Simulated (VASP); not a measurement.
# Ge (Fd-3m) in VASP: a series of runs

Ge is run at these levels: PBEsol; tasks: relaxation of cell and atoms, single point.

All numbers are computed with VASP 6.6.1; they aren't measurements. Logs are shortened: lines on timing, memory, paths and dates and some standing lists are left out, and cuts for length are marked.

### Step 1. The cell of the first run

It takes space group Fd-3m (No. 227, cubic). The conventional cell has a = 5.686 Å, b = 5.686 Å, c = 5.686 Å, α = 90.00°, β = 90.00°, γ = 90.00°. Within 3.3 Å of Ge (site symmetry -43m) lie 4 Ge at 2.46 Å.

### Step 2. Relaxation of cell and atoms, PBEsol

Contents of INCAR:

```
PREC = Accurate
ENCUT = 500
EDIFF = 1E-7
ISMEAR = -1
SIGMA = 0.02
LREAL = False
LASPH = True
NELM = 120
ALGO = Normal
ISIF = 3
LWAVE = False
LCHARG = False
GGA = PS
IBRION = 2
NSW = 60
EDIFFG = -0.005
GGA_COMPAT = False
NELMIN = 4
```

Contents of KPOINTS:

```
regular mesh
0
Gamma
  10 10 10
```

Contents of POSCAR:

```
Ge
1.0
    0.0000000000      2.8427949738      2.8427949738
    2.8427949738      0.0000000000      2.8427949738
    2.8427949738      2.8427949738      0.0000000000
Ge
2
Direct
   -0.1250000000     -0.1250000000     -0.1250000000
    0.1250000000      0.1250000000      0.1250000000
```

Potentials or basis: VASP PAW PBE potentials, release 64 (Ge_d).

Command:

```console
$ cat potpaw_PBE.64/Ge_d/POTCAR > POTCAR
$ mpirun -np 1 vasp_std > vasp.out
```

OUTCAR:

```text
PREC = Accurate
   ENCUT = 500
   EDIFF = 1E-7
   ISMEAR = -1
   LREAL = False
   LASPH = True
   NELM = 120
   ISIF = 3
   GGA = PS
   IBRION = 2
   NSW = 60
   EDIFFG = -0.005
   NELMIN = 4

 ion  position               nearest neighbor table
   1  0.875  0.875  0.875-   2 2.46   2 2.46   2 2.46   2 2.46
   2  0.125  0.125  0.125-   1 2.46   1 2.46   1 2.46   1 2.46

  LATTYP: Found a face centered cubic cell.
 ALAT       =     5.6855899476

  Lattice vectors:

 A1 = (   0.0000000000,   2.8427949738,   2.8427949738)
 A2 = (   2.8427949738,   0.0000000000,   2.8427949738)
 A3 = (   2.8427949738,   2.8427949738,   0.0000000000)

Analysis of symmetry for initial positions (statically):
=====================================================================
 Subroutine PRICEL returns:
 Original cell was already a primitive cell.

 Routine SETGRP: Setting up the symmetry group for a
 face centered cubic supercell.

 Subroutine GETGRP returns: Found 48 space group operations
 (whereof 12 operations were pure point group operations)
 out of a pool of 48 trial point group operations.

The static configuration has the point symmetry D_3d.
 The point group associated with its full space group is O_h .

Analysis of symmetry for dynamics (positions and initial velocities):
=====================================================================
 Subroutine PRICEL returns:
 Original cell was already a primitive cell.

 Routine SETGRP: Setting up the symmetry group for a
 face centered cubic supercell.

 Subroutine GETGRP returns: Found 48 space group operations
 (whereof 12 operations were pure point group operations)
 out of a pool of 48 trial point group operations.

The dynamic configuration has the point symmetry D_3d.
 The point group associated with its full space group is O_h .

 Subroutine INISYM returns: Found 48 space group operations
 (whereof 12 operations are pure point group operations),
 and found     1 'primitive' translations

----------------------------------------------------------------------------------------

                                     Primitive cell

  volume of cell :      45.9480

  direct lattice vectors                    reciprocal lattice vectors
     0.000000000  2.842794974  2.842794974    -0.175883243  0.175883243  0.175883243
     2.842794974  0.000000000  2.842794974     0.175883243 -0.175883243  0.175883243
     2.842794974  2.842794974  0.000000000     0.175883243  0.175883243 -0.175883243

  length of vectors
     4.020319207  4.020319207  4.020319207     0.304638714  0.304638714  0.304638714

  position of ions in fractional coordinates (direct lattice)
     0.875000000  0.875000000  0.875000000
     0.125000000  0.125000000  0.125000000

  ion indices of the primitive-cell ions
   primitive index   ion index
                 1           1
                 2           2

----------------------------------------------------------------------------------------

 KPOINTS: regular mesh

Automatic generation of k-mesh.
 Grid dimensions read from file:
 generate k-points for:   10   10   10

 Generating k-lattice:

  Cartesian coordinates                     Fractional coordinates (reciprocal lattice)
    -0.017588324  0.017588324  0.017588324     0.100000000  0.000000000  0.000000000
     0.017588324 -0.017588324  0.017588324     0.000000000  0.100000000  0.000000000
     0.017588324  0.017588324 -0.017588324     0.000000000  0.000000000  0.100000000

  Length of vectors
     0.030463871  0.030463871  0.030463871

  Shift w.r.t. Gamma in fractional coordinates (k-lattice)
     0.000000000  0.000000000  0.000000000

 Subroutine IBZKPT returns following result:
 ===========================================

 Found     47 irreducible k-points:

 Following reciprocal coordinates:
            Coordinates               Weight
  0.000000  0.000000  0.000000      1.000000
  0.100000  0.000000  0.000000      8.000000
  0.200000  0.000000  0.000000      8.000000
  0.300000  0.000000  0.000000      8.000000
  0.400000  0.000000  0.000000      8.000000
  0.500000  0.000000  0.000000      4.000000
[... 16 lines left out ...]
  0.300000  0.300000  0.000000      6.000000
  0.400000  0.300000  0.000000     24.000000
 [... further k-points ...]
   k-points           NKPTS =     47   k-points in BZ     NKDIM =     47   number of bands    NBANDS=     18
   number of dos      NEDOS =    301   number of ions     NIONS =      2
   total plane-waves  NPLWV =  27000
   dimension x,y,z NGX =    30 NGY =   30 NGZ =   30
   dimension x,y,z NGXF=    60 NGYF=   60 NGZF=   60
   ions per type =               2
   NGX,Y,Z   is equivalent  to a cutoff of  12.41, 12.41, 12.41 a.u.
   NGXF,Y,Z  is equivalent  to a cutoff of  24.81, 24.81, 24.81 a.u.
 SYSTEM =  unknown system
   PREC   = accura    normal or accurate (medium, high low for compatibility)
   ISTART =      0    job   : 0-new  1-cont  2-samecut
   ICHARG =      2    charge: 1-file 2-atom 10-const
   ISPIN  =      1    spin polarized calculation?
   LNONCOLLINEAR =      F non collinear calculations
   LSORBIT =      F    spin-orbit coupling
   LASPH  =      T    aspherical Exc in radial PAW
   ENCUT  =  500.0 eV  36.75 Ry    6.06 a.u.   7.33  7.33  7.33*2*pi/ulx,y,z
   NELM   =    120;   NELMIN=  4; NELMDL= -5     # of ELM steps
   EDIFF  = 0.1E-06   stopping-criterion for ELM
   LREAL  =      F    real-space projection
   EDIFFG = -.5E-02   stopping-criterion for IOM
   NSW    =     60    number of steps for IOM
   IBRION =      2    ionic relax: 0-MD 1-quasi-New 2-CG
   NFREE  =      1    steps in history (QN), initial steepest desc. (CG)
   ISIF   =      3    stress and relaxation
   ISYM   =      2    0-nonsym 1-usesym 2-fastsym
   POTIM  = 0.5000    time-step for ionic-motion
   TEBEG  =    0.0;   TEEND  =   0.0 temperature during run
   PSTRESS=    0.0 pullay stress
   NELECT =      28.0000    total number of electrons
   NUPDOWN=      -1.0000    fix difference up-down
   EMIN   =  10.00;   EMAX   =-10.00  energy-range for DOS
   EFERMI =   0.00;   METHOD = LEGACY
   ISMEAR =    -1;   SIGMA  =   0.02  broadening in eV -4-tet -1-fermi 0-gaus
   EFERMI_NEDOS =   21; number of points for ismear=-14 and -15
   IALGO  =     38    algorithm
   IMIX   =      4    mixing-type and parameters
     AMIX     =   0.40;   BMIX     =  1.00
     AMIX_MAG =   1.60;   BMIX_MAG =  1.00
  volume/ion in A,a.u.               =      22.97       155.04
  Fermi-wavevector in a.u.,A,eV,Ry     =   1.387944  2.622834 26.210111  1.926389
  Thomas-Fermi vector in A             =   2.512117
   LORBIT       =      0    0 simple, 1 ext, 2 COOP (PROOUT), +10 PAW based schemes
   GGA     = PS    functional components
   LHFCALC =     F    Hartree Fock is set to
   AEXX    =    0.0000 exact exchange contribution
   IVDW    =     0    specifies the selected vdW correction
   LEPSILON=     F    determine dielectric tensor
   LRPA    =     F    only Hartree local field effects (RPA)
 conjugate gradient relaxation of ions
 non-spin polarized calculation
  energy-cutoff  :      500.00
  volume of cell :       45.95
 maximum number of plane-waves:      1211
 NGX is ok and might be reduce to    30

--------------------------------------- Ionic step        1  -------------------------------------------

 number of electron      27.9999980 magnetization

 Free energy of the ion-electron system (eV)
  ---------------------------------------------------
  ext. energy  EPLUGINS =         0.00000000
  ---------------------------------------------------
  free energy    TOTEN  =        -9.87069589 eV

  energy without entropy =       -9.87059195  energy(sigma->0) =       -9.87064392

------------------------ aborting loop because EDIFF is reached ----------------------------------------

  FORCE on cell =-STRESS in cart. coord.  units (eV):
  Direction    XX          YY          ZZ          XY          YZ          ZX
  --------------------------------------------------------------------------------------
  -------------------------------------------------------------------------------------
  Total       -0.1422881     -0.1422881     -0.1422881      0.0000000     -0.0000000     -0.0000000
  in kB       -4.9614948     -4.9614948     -4.9614948      0.0000000     -0.0000000     -0.0000000
  external PRESSURE =      -4.9614948 kB  Pullay stress =       0.0000000 kB
[... 57 lines left out ...]
  energy  without entropy=       -9.8709866288  energy(sigma->0) =       -9.87103260

--------------------------------------- Ionic step        3  -------------------------------------------

 number of electron      27.9999978 magnetization

 Free energy of the ion-electron system (eV)
  ---------------------------------------------------
  ext. energy  EPLUGINS =         0.00000000
  ---------------------------------------------------
  free energy    TOTEN  =        -9.87118269 eV

  energy without entropy =       -9.87109086  energy(sigma->0) =       -9.87113678

 E-fermi :   4.7997     XC(G=0): -10.0917

 val. band max:        4.7871062676   @ k =   0.0000   0.0000   0.0000
 cond. band min:       4.8862356747   @ k =   0.5000   0.0000   0.0000
 fundamental gap:      0.0991294071
 Fermi energy:         4.7997150241

 k-point     1 :       0.0000    0.0000    0.0000
  band No.  band energies     occupation
      1     -19.9654      2.00000
      2     -19.9654      2.00000
      3     -19.9654      2.00000
      4     -19.9294      2.00000
      5     -19.9294      2.00000
      6     -19.7214      2.00000
[... 10 lines left out ...]
     17       7.3158      0.00000
     18       7.3158      0.00000
[... 466 lines left out ...]
      2     -19.9929      2.00000
      3     -19.9495      2.00000
      4     -19.8671      2.00000
      5     -19.8472      2.00000
      6     -19.8240      2.00000
[... 10 lines left out ...]
     17      11.3962      0.00000
     18      11.9590      0.00000

 [... further k-points ...]

------------------------ aborting loop because EDIFF is reached ----------------------------------------

  FORCE on cell =-STRESS in cart. coord.  units (eV):
  Direction    XX          YY          ZZ          XY          YZ          ZX
  --------------------------------------------------------------------------------------
  -------------------------------------------------------------------------------------
  Total        0.0083893      0.0083893      0.0083893     -0.0000000      0.0000000     -0.0000000
  in kB        0.2945768      0.2945768      0.2945768     -0.0000000      0.0000000     -0.0000000
  external PRESSURE =       0.2945768 kB  Pullay stress =       0.0000000 kB
[... 17 lines left out ...]
  FREE ENERGIE OF THE ION-ELECTRON SYSTEM (eV)
  ---------------------------------------------------
  free  energy   TOTEN  =        -9.8711826906 eV

  energy  without entropy=       -9.8710908617  energy(sigma->0) =       -9.87113678

 reached required accuracy - stopping structural energy minimisation
```

Run time: 44 s. Hardware: 1 thread of Intel Xeon 8481C, shared host; peak memory 0.18 GiB.

What came out:

```yaml
Free_energy: -9.8712 eV
Relaxed_volume: 22.81 Å³/atom
Relaxed_cell: a = 4.011 Å, b = 4.011 Å, c = 4.011 Å, α = 60.00°, β = 60.00°, γ = 60.00°
Space_group_after_relaxing_to_0.1_Å: Fd-3m (No. 227)
Energy_gained_by_relaxing: 0.2 meV/atom
Ionic_steps: 3
Pressure_after_relaxing: 0.0 GPa
Band_gap_on_the_k_mesh: zero (filled and empty bands touch)
```

Step by step:
```tsv
step	energy change (eV)	largest force (eV/Å)	pressure (GPa)	volume (Å³)
1	0.0000	0.0000	-0.50	45.95
2	-0.0004	0.0000	0.23	45.48
3	-0.0005	0.0000	0.03	45.63
```

Final structure:
```
Ge
1.0
     0.00000    2.83619    2.83619
     2.83619    0.00000    2.83619
     2.83619    2.83619    0.00000
Ge
2
Cartesian
  4.9633 4.9633 4.9633
  0.7090 0.7090 0.7090
```

Caveat: semilocal functionals underestimate gaps, and a narrow one can read as zero; the PAW data sets were made with another functional, which shifts forces and pressure a little.

### Step 3. Single point, PBEsol

This run uses another cell than the first one, of 22.85 Å³/atom.

Contents of INCAR:

```
PREC = Accurate
ENCUT = 500
EDIFF = 1E-6
ISMEAR = -1
SIGMA = 0.02
LREAL = False
LASPH = True
NELM = 120
ALGO = Normal
ISIF = 2
LWAVE = False
LCHARG = True
GGA = PS
LELF = True
LVHAR = True
NBANDS = 21
GGA_COMPAT = False
```

Contents of KPOINTS:

```
Automatic mesh
0
Gamma
  10 10 10
```

Contents of POSCAR:

```
Ge
1.0
    0.0000000000      2.8378164399      2.8378164399
    2.8378164399      0.0000000000      2.8378164399
    2.8378164399      2.8378164399      0.0000000000
Ge
2
Direct
   -0.1250000000     -0.1250000000     -0.1250000000
    0.1250000000      0.1250000000      0.1250000000
```

Potentials or basis: VASP PAW PBE potentials, release 64 (Ge_d).

Command:

```console
$ cat potpaw_PBE.64/Ge_d/POTCAR > POTCAR
$ mpirun -np 1 vasp_std > vasp.out
```

Run time: 45 s. Hardware: 1 thread of AMD EPYC (Zen 4), shared host; peak memory 0.15 GiB.

It converged, with:

```yaml
Free_energy: -9.8710 eV
Pressure: -0.4 GPa
Band_gap_on_the_k_mesh: zero (filled and empty bands touch)
```

Levels at points of the mesh, in eV from the Fermi level:
| k point | band 11 | band 12 | band 13 | band 14 | band 15 | band 16 | band 17 | band 18 |
| --- | --- | --- | --- | --- | --- | --- | --- | --- |
| (0.00, 0.00, 0.00) | -12.74 | -0.10 | -0.01 | -0.01 | -0.01 | 2.52 | 2.52 | 2.52 |
| (0.50, 0.00, 0.00) | -10.66 | -7.60 | -1.41 | -1.41 | 0.08 | 3.69 | 3.69 | 6.95 |
| (0.50, 0.50, 0.00) | -8.88 | -8.88 | -3.07 | -3.07 | 0.67 | 0.67 | 9.40 | 9.40 |

Caveat: semilocal functionals underestimate gaps, and a narrow one can read as zero; the PAW data sets were made with another functional, which shifts forces and pressure a little.

The gap in the log of VASP goes by the Fermi energy; the results here count the filled bands.